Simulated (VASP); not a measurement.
Write the native input for VASP 6.6.1 that does the following.

- Task: single point
- Functional: PBE
- Potentials or basis: VASP PAW PBE potentials, release 64 (Tl_d)
- Cutoff: 520 eV
- k mesh: 18 × 18 × 10
- Occupations: gaussian, width 0.15 eV
- Spin: no spin polarisation
- Dipole correction: no
- Further INCAR settings: ALGO = Fast; EDIFF = 1e-06; NBANDS = 20

The structure of Tl lies in POSCAR:

```
Tl
1.0
    3.4559983565      0.0000000000      0.0000000000
   -1.7279991783      2.9929823722      0.0000000000
    0.0000000000      0.0000000000      5.5250000000
Tl
2
Direct
    0.3333333333      0.6666666667      0.2500000000
    0.6666666667      0.3333333333      0.7500000000
```

One way to write it, as run:

INCAR

```
SYSTEM = Tl
PREC = Accurate ; ENCUT = 520
EDIFF = 1E-6 ; ISMEAR = 0
SIGMA = 0.15 ; LREAL = .False.
LASPH = .True. ; NELM = 80
ALGO = Fast ; ISIF = 2
LWAVE = .False. ; LCHARG = .True.
GGA = PE ; LELF = .True.
LVHAR = .True. ; NBANDS = 20
```

KPOINTS

```
Automatic mesh
0
Gamma
  18 18 10
  0 0 0
```

Potentials or basis: VASP PAW PBE potentials, release 64 (Tl_d).

Command:

```bash
$ cat potpaw_PBE.64/Tl_d/POTCAR > POTCAR
$ mpirun -np 1 vasp_std > vasp.out
```

It gave:

```json
{
 "Pressure": "3.2 GPa",
 "Band gap on the k mesh": "zero (bands 13 and 14 overlap by 5.79 eV)"
}
```

Caveat: the cell stands under pressure; spin-orbit coupling is left out, which moves the levels of the heavy elements.

It took 120 s on 1 thread of Intel(R) Xeon(R) Platinum 8488C (Sapphire Rapids) (shared host), peak memory 0.32 GiB.
